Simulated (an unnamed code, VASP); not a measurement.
# TlSi2 in VASP and in the unnamed code

```xyz
3
Lattice="0.0000 3.3332 3.3332 3.3332 0.0000 3.3332 3.3332 3.3332 0.0000" Properties=species:S:1:pos:R:3 pbc="T T T"
Tl    0.0000    0.0000    0.0000
Si    1.6666    1.6666    1.6666
Si    4.9998    4.9998    4.9998
```

Alike in both runs: task relaxation of cell and atoms; functional PBE; k mesh 12 × 12 × 12; occupations gaussian, width 0.1 eV; no spin polarisation.

|  | VASP | unnamed code |
| --- | --- | --- |
| version | VASP 6.6.1 | unnamed code |
| potentials or method | VASP PAW PBE potentials, release 64 (Tl_d, Si) | scalar-relativistic, plane waves, PAW |
| plane-wave cutoff (eV) | 600 | 420 |
| valence electrons in the cell | 21 | 21 |

VASP gave:

```
gap on the k mesh at the Fermi level, each at its own relaxed structure (eV)  : none
relaxed volume (Å³/atom)                                                      : 24.76
relaxed length of the cell vector where the two differ most in proportion (Å) : 4.719
```

Problem. Which values does the unnamed code return?

Solution. gap on the k mesh at the Fermi level, each at its own relaxed structure (eV): none; relaxed volume (Å³/atom): 24.78; relaxed length of the cell vector where the two differ most in proportion (Å): 4.719.

A gap of «none» marks a metal or a gap that the smearing closes.

Neither program's run includes spin-orbit coupling.

Cost of the runs:

- unnamed code: 19 s of wall time on 1 thread of an Arm Neoverse V1, started by `dft run input.yaml --threads 1 --pin off --max-ram 2560MiB --backend cpu --events-out ev --progress --plain --runs-dir out`.

Each run was timed once on a host shared with other jobs, which can slow it. The unnamed code's time covers its whole relaxation, of 3 steps. The unnamed code was a development build.
